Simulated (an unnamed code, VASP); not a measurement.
## Hf: VASP beside the unnamed code

```xyz
3
Lattice="3.0913 0.0000 0.0000 -1.5456 2.6771 0.0000 0.0000 0.0000 21.9068" Properties=species:S:1:pos:R:3 pbc="T T T"
Hf    1.5456    0.8924    7.0000
Hf    0.0000    1.7847    9.4191
Hf    1.5456    0.8924   12.0127
```

Alike in both runs: task single point; functional PBE; dispersion D3(BJ); k mesh 12 × 12 × 1; occupations methfessel-paxton of order 1, width 0.1 eV; no spin polarisation.

```csv
,VASP,unnamed code
version,VASP 6.6.1,unnamed code
potentials or method,"VASP PAW PBE potentials, release 64 (Hf_pv)","scalar-relativistic, plane waves, PAW"
plane-wave cutoff (eV),400,420
valence electrons in the cell,30,78
```

```csv
,VASP,unnamed code,unnamed code less VASP
gap on the k mesh at the Fermi level (eV),none,none,-
rms of the force components (eV/Å),0.204,0.207,+0.0031
```

Atom by atom the forces differ by 0.019 eV/Å (rms over components). A gap of «none» marks a metal or a gap that the smearing closes. VASP's potentials hold 30 valence electrons a cell and the unnamed code's 78, so a difference there can come from the potentials and not from the codes. The unnamed code's warnings: xc potential rough in thin density.

Neither program's run includes spin-orbit coupling.

Cost of the runs:

- unnamed code: 3.1 s of wall time on 4 threads of an Intel Xeon 6975P-C (Granite Rapids), started by `dft run input.yaml --threads 4 --pin off --max-ram 10240MiB --backend cpu --events-out ev --progress --plain --runs-dir out`.

Each time is that of a single run on a host shared with other jobs, which can slow it. A time includes anything else that the run computed. The unnamed code was a development build. These times show the scale of the cost.
